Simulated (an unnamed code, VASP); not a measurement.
**SnO2 in VASP and in the unnamed code**

Contents of INCAR:

```
PREC = Accurate
ENCUT = 520
EDIFF = 1E-7
ISMEAR = 0
SIGMA = 0.05
LREAL = False
LASPH = True
NELM = 100
ALGO = Normal
ISIF = 2
LWAVE = False
LCHARG = False
GGA = PE
NBANDS = 35
```

KPOINTS

```
regular mesh
0
Gamma
  6 6 8
```

The input POSCAR:

```
SnO2
1.0
    4.8277049966      0.0000000000      0.0362077875
    0.0000000000      4.8277049966      0.0000000000
    0.0242849321      0.0000000000      3.2379909407
Sn O
2 4
Direct
    0.0000000000      0.0000000000      0.0000000000
    0.5000000000      0.5000000000      0.5000000000
    0.3066050867      0.3066050867      0.0000000000
    0.1933949133      0.8066050867      0.5000000000
    0.6933949133      0.6933949133      0.0000000000
    0.8066050867      0.1933949133      0.5000000000
```

Input for the unnamed code:

```yaml
crystal:
  lattice:
    - [4.8277049966, 0.0, 0.0362077875]
    - [0.0, 4.8277049966, 0.0]
    - [0.0242849321, 0.0, 3.2379909407]
  atoms:
    - { symbol: Sn, position: [0.0, 0.0, 0.0] }
    - { symbol: Sn, position: [0.5, 0.5, 0.5] }
    - { symbol: O, position: [0.3066050867, 0.3066050867, 0.0] }
    - { symbol: O, position: [0.1933949133, 0.8066050867, 0.5] }
    - { symbol: O, position: [0.6933949133, 0.6933949133, 0.0] }
    - { symbol: O, position: [0.8066050867, 0.1933949133, 0.5] }
basis:
  ecutwfc: 420
kpoints:
  mp_grid: { grid: [6, 6, 8] }
hamiltonian:
  xc: pbe
scf:
  occupations: { method: gaussian, width: 0.05 }
output:
  forces: true
  stress: true
  eigenvalues: true
```

Change from the starting cell: strain +0.0150 x Voigt [0, 0, 0, 0, 1, 0], atoms carried along.

Alike in both runs: task single point; functional PBE; k mesh 6 × 6 × 8; occupations gaussian, width 0.05 eV; no spin polarisation.

|  | VASP | unnamed code |
| --- | --- | --- |
| version | VASP 6.6.1 | unnamed code |
| potentials or method | VASP PAW PBE potentials, release 64 (Sn_d, O) | scalar-relativistic, plane waves, PAW |
| plane-wave cutoff (eV) | 520 | 420 |
| valence electrons in the cell | 52 | 52 |

|  | VASP | unnamed code | unnamed code less VASP |
| --- | --- | --- | --- |
| gap on the k mesh at the Fermi level (eV) | 0.67 | 0.68 | +0.012 |
| least direct gap on the mesh (eV) | 0.67 | 0.68 | +0.012 |
| pressure (GPa) | 0.6 | 0.0 | -0.60 |
| traceless stress, the component that is largest in VASP (GPa) | -1.49 | -1.47 | +0.020 |
| rms of the force components (eV/Å) | 0.033 | 0.030 | -0.0032 |

Atom by atom the forces differ by 0.008 eV/Å (rms over components).

Run times:

- unnamed code: 15 s of wall time on 1 thread of an Arm Neoverse V1, started by `dft run input.yaml --threads 1 --pin off --max-ram 2560MiB --backend cpu --events-out ev --progress --plain --runs-dir out`.

Each time is that of a single run on a shared host, so it is rough. A run may also have computed things that aren't shown. The unnamed code was a development build.
